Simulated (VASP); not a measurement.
Crystal: Ho2Sb2N.

```
Ho Sb N
1.0
    -1.97083    1.97083    7.22125
     1.97083   -1.97083    7.22125
     1.97083    1.97083   -7.22125
Ho Sb N
2 2 1
Direct
  0.33747 0.33747 0.00000
  0.66253 0.66253 0.00000
  0.75000 0.25000 0.50000
  0.25000 0.75000 0.50000
  0.00000 0.00000 0.00000
```

The cell was generated, and may not be a known phase.

| Property | Result |
| --- | --- |
| Program | VASP 6.6.1 |
| Task | relaxation of cell and atoms |
| Functional | PBE |
| Potentials or basis | VASP PAW PBE potentials, release 64 (Ho_3, Sb, N), 4f in core |
| Cutoff | 600 eV |
| k mesh | 6 × 6 × 6 |
| Occupations | gaussian, width 0.2 eV |
| Spin | no spin polarisation |

At the start: pressure 79.4 GPa; volume 22.44 Å³/atom.

Problem. Where does the relaxation end?

Solution. Over 21 steps the energy falls by 4185.0 meV/atom and the volume is 24.73 Å³/atom (+10.2 %); space group I4/mmm (No. 139, to 0.1 Å) before and after.

The path:
```tsv
step	energy change (eV)	largest force (eV/Å)	pressure (GPa)	volume (Å³)
1	0.0000	18.7119	79.38	112.19
2	-5.6966	0.9562	-6.83	401.66
3	-17.0257	0.1279	-7.10	203.07
4	-17.4577	0.7586	-5.64	191.99
5	-17.7137	2.5562	-0.69	171.05
6	-17.7433	2.1034	-2.03	175.38
7	-17.7393	2.2493	-1.61	173.94
8	-18.3353	2.3047	-2.44	166.60
9	-20.0788	1.5352	-4.08	145.29
10	-18.0251	3.8185	19.43	106.17
11	-20.6410	0.9080	-3.79	136.06
12	-20.7627	0.3917	-0.18	124.71
13	-20.8197	0.2707	-2.21	129.44
14	-20.8230	0.1637	-1.91	128.59
15	-20.7116	1.1842	4.51	114.94
16	-20.9102	0.1977	0.38	122.94
17	-20.9103	0.2124	0.44	122.78
18	-20.9193	0.1147	-0.74	125.09
19	-20.9231	0.1474	-0.34	124.26
20	-20.9238	0.0899	0.34	123.20
21	-20.9248	0.0148	0.04	123.66
```

Final structure:
```cif
data_structure
_symmetry_space_group_name_H-M 'P 1'
_symmetry_Int_Tables_number 1
_cell_length_a 8.3430
_cell_length_b 8.3430
_cell_length_c 8.3430
_cell_angle_alpha 152.492
_cell_angle_beta 152.492
_cell_angle_gamma 39.295
_cell_volume 123.66
loop_
_atom_site_label
_atom_site_type_symbol
_atom_site_fract_x
_atom_site_fract_y
_atom_site_fract_z
_atom_site_occupancy
Ho1 Ho 0.40517 0.40517 0.00000 1
Ho2 Ho 0.59483 0.59483 0.00000 1
Sb1 Sb 0.75000 0.25000 0.50000 1
Sb2 Sb 0.25000 0.75000 0.50000 1
N1 N 0.00000 0.00000 0.00000 1
```

Caveat: an odd number of electrons without spin polarisation forces a metal; a magnetic or distorted state may lie lower; the run has no spin polarisation.

Time and hardware: the PBE cell relaxation behind this (5 atoms in its input) took 52 min on one MPI rank of Intel Xeon 6975P-C (Granite Rapids). Command: `mpirun -np 1 vasp_std > vasp.out`. The host was shared with other jobs.
